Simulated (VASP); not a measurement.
A run of VASP 6.6.1:

The input POSCAR:

```
B3Pb
1.0
    3.7880930907      0.0000000000      0.0000000000
    0.0000000000      3.7880930907      0.0000000000
    0.0000000000      0.0000000000      3.7880930907
B Pb
3 1
Direct
    0.0000000000      0.5000000000      0.5000000000
    0.5000000000      0.0000000000      0.5000000000
    0.5000000000      0.5000000000      0.0000000000
    0.0000000000      0.0000000000      0.0000000000
```

Contents of INCAR.step1:

```
SYSTEM = B3Pb
ALGO = Normal
EDIFF = 1E-4
ENCUT = 520
GGA = PE
ISMEAR = 0
LASPH = .True.
LCHARG = .False.
LREAL = .False.
LWAVE = .True.
NBANDS = 20
NELM = 60
PREC = Accurate
SIGMA = 0.1
```

Contents of INCAR.step2:

```
SYSTEM = B3Pb
ALGO = Normal
EDIFF = 1E-7
ENCUT = 520
ISIF = 2
ISMEAR = 0
ISTART = 1
LASPH = .True.
LCHARG = .True.
LELF = .True.
LMIXTAU = .True.
LREAL = .False.
LVHAR = .True.
LWAVE = .False.
METAGGA = R2SCAN
NBANDS = 20
NELM = 60
PREC = Accurate
SIGMA = 0.1
```

KPOINTS

```
k-points
0
Gamma
  12 12 12
  0 0 0
```

Potentials or basis: VASP PAW PBE potentials, release 64 (B, Pb_d).

Command:

```sh
$ cat potpaw_PBE.64/B/POTCAR potpaw_PBE.64/Pb_d/POTCAR > POTCAR
$ cp INCAR.step1 INCAR
$ mpirun -np 1 vasp_std > vasp.out
$ cp INCAR.step2 INCAR
$ mpirun -np 1 vasp_std > vasp.out
```

Hardware: 1 thread of Oxide Virtual Turin-like Processor, with other jobs on the host.

Task: How long does it take, and how much memory?

Result: Run time: 3.2 min on 1 thread of Oxide Virtual Turin-like Processor, on a shared host, peak memory 0.19 GiB. Counts: k points 84.
